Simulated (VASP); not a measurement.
Wanted: the native input for a VASP 6.6.1 run.

```yaml
Task: single point
Functional: PBE
Potentials_or_basis: VASP PAW PBE potentials, release 64 (Ga_d, N)
Cutoff: 600 eV
k_mesh: 6 × 6 × 4
Occupations: gaussian, width 0.01 eV
Spin: no spin polarisation
Dipole_correction: no
Further_INCAR_settings: ALGO = Normal; EDIFF = 1e-06; NBANDS = 26
```

The structure of GaN lies in POSCAR:

```
GaN
1.0
    3.1532760475      0.0000000000      0.0000000000
   -1.5766380237      2.7308173764      0.0000000000
    0.0000000000      0.0000000000      5.1225861828
Ga N
2 2
Direct
    0.3333333333      0.6666666667      0.0000000000
    0.6666666667      0.3333333333      0.5000000000
    0.3333333333      0.6666666667      0.3750000000
    0.6666666667      0.3333333333      0.8750000000
```

These files were run (other wordings do the same):

INCAR

```
ALGO = Normal ; EDIFF = 1E-6
ENCUT = 600 ; GGA = PE
GGA_COMPAT = False ; ISIF = 2
ISMEAR = 0 ; LASPH = True
LCHARG = False ; LREAL = False
LWAVE = False ; NBANDS = 26
NELM = 120 ; PREC = Accurate
SIGMA = 0.01
```

KPOINTS

```
k-points
0
Gamma
  6 6 4
```

Potentials or basis: VASP PAW PBE potentials, release 64 (Ga_d, N).

Launch:

```console
$ cat potpaw_PBE.64/Ga_d/POTCAR potpaw_PBE.64/N/POTCAR > POTCAR
$ mpirun -np 1 vasp_std > vasp.out
```

It gave:

| Property | Result |
| --- | --- |
| Pressure | 12.6 GPa |
| Largest force | 0.142 eV/Å |
| Band gap on the k mesh | 2.14 eV |

Caveat: the cell stands under pressure.

Run time: 67 s on 1 thread of Intel Xeon 8259CL, with other jobs on the host, peak memory 0.18 GiB.
